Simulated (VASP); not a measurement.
Zr3WSe2 (an interface model), 6 atoms in the cell. The cell holds layers of an interface, 6 atoms: a = 3.178 Å, b = 3.178 Å, c = 25.351 Å, α = 90.00°, β = 90.00°, γ = 120.00°. 

```yaml
Program: VASP 6.6.1
Task: single point
Functional: PBEsol
Dispersion: D4
Potentials_or_basis: VASP PAW PBE potentials, release 64 (Zr_sv, Se, W_sv)
Cutoff: 400 eV
k_mesh: 8 × 8 × 1
Occupations: methfessel-paxton, width 0.1 eV
Spin: no spin polarisation
Dipole_correction: yes
Further_INCAR_settings: ALGO = Normal; EDIFF = 1e-06; NBANDS = 40; NELMDL = -8
```

Potentials or basis: VASP PAW PBE potentials, release 64 (Zr_sv, Se, W_sv).

Command:

```console
$ cat potpaw_PBE.64/Zr_sv/POTCAR potpaw_PBE.64/Se/POTCAR potpaw_PBE.64/W_sv/POTCAR > POTCAR
$ mpirun -np 1 vasp_std > vasp.out
```

Hardware: 1 thread of Intel(R) Xeon(R) Processor (Emerald Rapids) (shared host).

Problem. How long does it take, and how much memory?

Solution. It took 3.6 min on 1 thread of Intel(R) Xeon(R) Processor (Emerald Rapids), with other jobs on the host, peak memory 0.33 GiB. Counts: scf iterations 34, k points 10.
